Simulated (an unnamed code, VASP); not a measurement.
**One calculation of As, two programs**

```
As
1.0
     3.30589    0.00000    0.00000
    -1.65295    2.86299    0.00000
     0.00000    0.00000    9.00385
As
4
Cartesian
  0.0000 0.0000 2.2510
  0.0000 0.0000 6.7529
  0.0000 1.9087 6.7529
  1.6529 0.9543 2.2510
```

Alike in both runs: task relaxation of cell and atoms; functional PBE; k mesh 6 × 6 × 2; occupations gaussian, width 0.1 eV; no spin polarisation.

```csv
,VASP,unnamed code
version,VASP 6.6.1,unnamed code
potentials or method,"VASP PAW PBE potentials, release 64 (As), cutoff 500 eV","scalar-relativistic, plane waves, PAW"
valence electrons in the cell,20,60
```

|  | VASP | unnamed code | unnamed code less VASP |
| --- | --- | --- | --- |
| gap on the k mesh at the Fermi level, each at its own relaxed structure (eV) | none | none | - |
| relaxed volume (Å³/atom) | 24.95 | 24.94 | -0.014 |
| relaxed cell length with the largest relative difference (Å) | 5.874 | 5.880 | +0.0055 |

A gap of «none» marks a metal or a gap that the smearing closes. VASP's potentials hold 20 valence electrons a cell and the unnamed code's 60, so a difference there can come from the potentials and not from the codes.

The k mesh is coarse, so the values compare programs but aren't converged. Noted on VASP's run: the volume moved by over 15 %.
